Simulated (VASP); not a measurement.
Set up this calculation in VASP 6.6.1, as the native input.

```
Task                   : single point
Functional             : optB88-vdW
Potentials or basis    : VASP PAW PBE potentials, release 64 (Ni, C)
Cutoff                 : 520 eV
k mesh                 : 12 × 12 × 1
Occupations            : fermi-dirac, width 0.05 eV
Spin                   : collinear spin, ferromagnetic start
Starting moments       : [1.0, 1.0, 1.0, 1.0, 1.0, 0.0, 0.0] μB
Further INCAR settings : ALGO = Normal; EDIFF = 1e-06; NBANDS = 42
```

The structure of Ni5C2 lies in POSCAR:

```
Ni5C2
1.0
    2.4920000000      0.0000000000      0.0000000000
   -1.2460000000      2.1581353062      0.0000000000
    0.0000000000      0.0000000000     24.3360000000
Ni C
5 2
Direct
    0.0000000000      0.0000000000      0.2670940171
    0.3333333333      0.6666666667      0.3506738988
    0.6666666667      0.3333333333      0.4342537804
    0.0000000000      0.0000000000      0.5178336621
    0.3333333333      0.6666666667      0.6014135437
    0.3333333333      0.6666666667      0.7329059829
    0.6666666667      0.3333333333      0.7329059829
```

These files were run (other wordings do the same):

INCAR

```
  AGGAC = 0.0
  ALGO = Normal
  EDIFF = 1E-6
  ENCUT = 520
  GGA = BO
  ISIF = 2
  ISMEAR = -1
  ISPIN = 2
  LASPH = T
  LCHARG = T
  LELF = T
  LMAXMIX = 4
  LORBIT = 11
  LREAL = F
  LUSE_VDW = T
  LVACPOTAV = T
  LVHAR = T
  LWAVE = F
  MAGMOM = 1 1 1 1 1 0 0
  NBANDS = 42
  NELM = 150
  PARAM1 = 0.1833333333
  PARAM2 = 0.22
  PREC = Accurate
  SIGMA = 0.05
```

KPOINTS

```
k-points
0
Gamma
  12 12 1
```

Potentials or basis: VASP PAW PBE potentials, release 64 (Ni, C).

Run with:

```sh
$ cat potpaw_PBE.64/Ni/POTCAR potpaw_PBE.64/C/POTCAR > POTCAR
$ mpirun -np 1 vasp_std > vasp.out
```

It gave:

The largest force is 0.195 eV/Å. The net moment is 3.26 μB per cell. The site moments are Ni +0.66, +0.67, +0.65 (each value once); C -0.00, +0.01 μB and the valence electrons inside the program's atomic spheres are Ni 9.19, 9.32, 9.33, 9.20 (each value once); C 2.61.

Caveat: the PAW data sets were made with another functional, which shifts forces and pressure a little.

Wall time 16 min on 1 thread of Intel(R) Xeon(R) 6975P-C (Granite Rapids) (shared host), peak memory 0.8 GiB.
